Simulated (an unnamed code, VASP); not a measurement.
Two plane-wave programs on BN

```
CELL_PARAMETERS angstrom
0.00000 1.92791 1.92791
1.92791 0.00000 1.92791
1.92791 1.92791 0.00000
ATOMIC_POSITIONS crystal
B 0.00000 0.00000 0.00000
N 0.75000 0.75000 0.75000
```

Alike in both runs: task relaxation of cell and atoms; functional PBE; k mesh 8 × 8 × 8; occupations gaussian, width 0.1 eV; no spin polarisation.

|  | VASP | unnamed code |
| --- | --- | --- |
| version | VASP 6.6.1 | unnamed code |
| potentials or method | VASP PAW PBE potentials, release 64 (B, N), cutoff 600 eV | scalar-relativistic, plane waves, PAW |
| valence electrons in the cell | 8 | 8 |

The unnamed code gave:

```
gap on the k mesh at the Fermi level, each at its own relaxed structure (eV) : 4.46
relaxed volume (Å³/atom)                                                     : 5.95
relaxed cell length with the largest relative difference (Å)                 : 2.563
```

Q: Estimate VASP's values.

A: gap on the k mesh at the Fermi level, each at its own relaxed structure (eV): 4.45; relaxed volume (Å³/atom): 5.95; relaxed cell length with the largest relative difference (Å): 2.563.

Noted on VASP's run: the volume moved by over 15 %.

Run times:

|  | VASP | unnamed code |
| --- | --- | --- |
| wall time | not given | 4.9 s |
| run on | 1 core | 1 thread |
| processor | Intel Xeon 6975P-C (Granite Rapids) | Intel Xeon Platinum 8375C (Ice Lake) |
| launch command | `mpirun -np 1 vasp_std > vasp.out` | `dft run input.yaml --threads 1 --pin off --max-ram 2560MiB --backend cpu --events-out ev --progress --plain --runs-dir out` |

Each time is that of a single run on a shared host, so it is rough. The unnamed code's time covers its whole relaxation, of 8 steps. The unnamed code was a development build.
